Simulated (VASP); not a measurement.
A run of VASP 6.6.1 is set up as follows.

Contents of INCAR:

```
PREC = Accurate
ENCUT = 600
EDIFF = 1E-6
ISMEAR = 0
SIGMA = 0.1
LREAL = False
LASPH = True
NELM = 60
ALGO = Normal
ISIF = 3
LWAVE = False
LCHARG = False
GGA = PE
IBRION = 2
NSW = 80
EDIFFG = -0.025
KPAR = 4
```

The input KPOINTS:

```
regular mesh
0
Gamma
  4 4 4
```

The input POSCAR:

```
Mg3Cd2Te5
1.0
    0.0692344855     -4.6615069389     -0.0350439753
    4.6146638610     -0.0692344855      0.0533156888
   -2.1540615372      2.4888677508     16.4119921123
Mg Cd Te
3 2 5
Direct
    0.1000723316      0.0907053400      0.1953682617
    0.4916976019      0.5050984705     -0.0044323428
    0.8986162743      0.8957270530      0.8057673752
    0.6991393326      0.6902744884      0.3966956895
    0.3072676539      0.3158193568      0.6059907580
    0.0551738303      0.5606779235      0.1006714181
    0.4384399176      0.9522672658      0.8990402853
    0.8520594853      0.3512902572      0.7049779267
    0.2362447964      0.7465211221      0.4993802081
    0.6712887762      0.1416187227      0.2965404202
```

Potentials or basis: VASP PAW PBE potentials, release 64 (Mg, Cd, Te).

Run with:

```sh
$ cat potpaw_PBE.64/Mg/POTCAR potpaw_PBE.64/Cd/POTCAR potpaw_PBE.64/Te/POTCAR > POTCAR
$ mpirun -np 4 vasp_std > vasp.out
```

Question: Estimate the band gap on the k mesh.

Answer: 1.44 eV.

Question: Predict the space group after relaxing (to 0.1 Å).

Answer: I-4m2 (No. 119).

Question: Predict the relaxed volume.

Answer: 35.24 Å³/atom.

Final structure:
```
Mg Cd Te
1.0
    -0.00473   -4.66057    0.00286
     4.66114    0.00519   -0.00130
    -2.33361    2.31609   16.22145
Mg Cd Te
3 2 5
Direct
  0.10272 0.09899 0.19680
  0.50022 0.50177 0.00011
  0.89884 0.90138 0.80333
  0.69772 0.69574 0.39724
  0.30108 0.30301 0.60246
  0.04962 0.54947 0.09869
  0.44831 0.95216 0.90173
  0.85188 0.35202 0.70544
  0.24909 0.75085 0.49970
  0.65052 0.14462 0.29449
```

Caveat: spin-orbit coupling is left out, which moves the levels of the heavy elements. A k mesh can miss the band edges.

Time and hardware: the PBE cell relaxation behind this (10 atoms in its input) needed 26 min on 4 MPI ranks of virtual AMD Turin. The host was shared, so the time is rough.
